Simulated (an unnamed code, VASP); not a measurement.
**Zn: VASP beside the unnamed code**

File INCAR:

```
PREC = Accurate
ENCUT = 600
EDIFF = 1E-7
ISMEAR = 0
SIGMA = 0.1
LREAL = False
LASPH = True
NELM = 80
ALGO = Fast
ISIF = 3
LWAVE = False
LCHARG = False
GGA = PE
IBRION = 2
NSW = 100
EDIFFG = -0.01
KPAR = 4
```

The input KPOINTS:

```
Automatic mesh
0
Gamma
  16 12 10
```

POSCAR

```
Zn
1.0
    3.0577434577      0.0000000000      0.0000000000
    0.7916323807      4.0953462745      0.0000000000
    0.4415516723      0.1830978258      5.0606290392
Zn
4
Direct
    0.7697289381      0.2577577395      0.8740752346
    0.2302710619      0.7422422605      0.1259247654
    0.2556026715      0.7524380978      0.6243297775
    0.7443973285      0.2475619022      0.3756702225
```

Input for the unnamed code:

```yaml
crystal:
  lattice:
    - [3.0577434577, 0.0, 0.0]
    - [0.7916323807, 4.0953462745, 0.0]
    - [0.4415516723, 0.1830978258, 5.0606290392]
  atoms:
    - { symbol: Zn, position: [0.7697289381, 0.2577577395, 0.8740752346] }
    - { symbol: Zn, position: [0.2302710619, 0.7422422605, 0.1259247654] }
    - { symbol: Zn, position: [0.2556026715, 0.7524380978, 0.6243297775] }
    - { symbol: Zn, position: [0.7443973285, 0.2475619022, 0.3756702225] }
basis:
  ecutwfc: 420
kpoints:
  mp_grid: { grid: [16, 12, 10] }
hamiltonian:
  xc: pbe
scf:
  occupations: { method: gaussian, width: 0.1 }
output:
  forces: true
  stress: true
  eigenvalues: true
relax:
  adjacent_minimum: "off"
  f_tol: 0.01
  max_steps: 80
  cell: { stress_tol: 0.05 }
```

Alike in both runs: task relaxation of cell and atoms; functional PBE; k mesh 16 × 12 × 10; occupations gaussian, width 0.1 eV; no spin polarisation.

```csv
,VASP,unnamed code
version,VASP 6.6.1,unnamed code
potentials or method,"VASP PAW PBE potentials, release 64 (Zn)","scalar-relativistic, plane waves, PAW"
plane-wave cutoff (eV),600,420
valence electrons in the cell,48,48
```

```csv
,VASP,unnamed code,unnamed code less VASP
"gap on the k mesh at the Fermi level, each at its own relaxed structure (eV)",none,none,-
relaxed volume (Å³/atom),15.66,15.61,-0.047
relaxed length of the cell vector where the two differ most in proportion (Å),5.234,5.228,-0.0060
```

A gap of «none» marks a metal or a gap that the smearing closes.
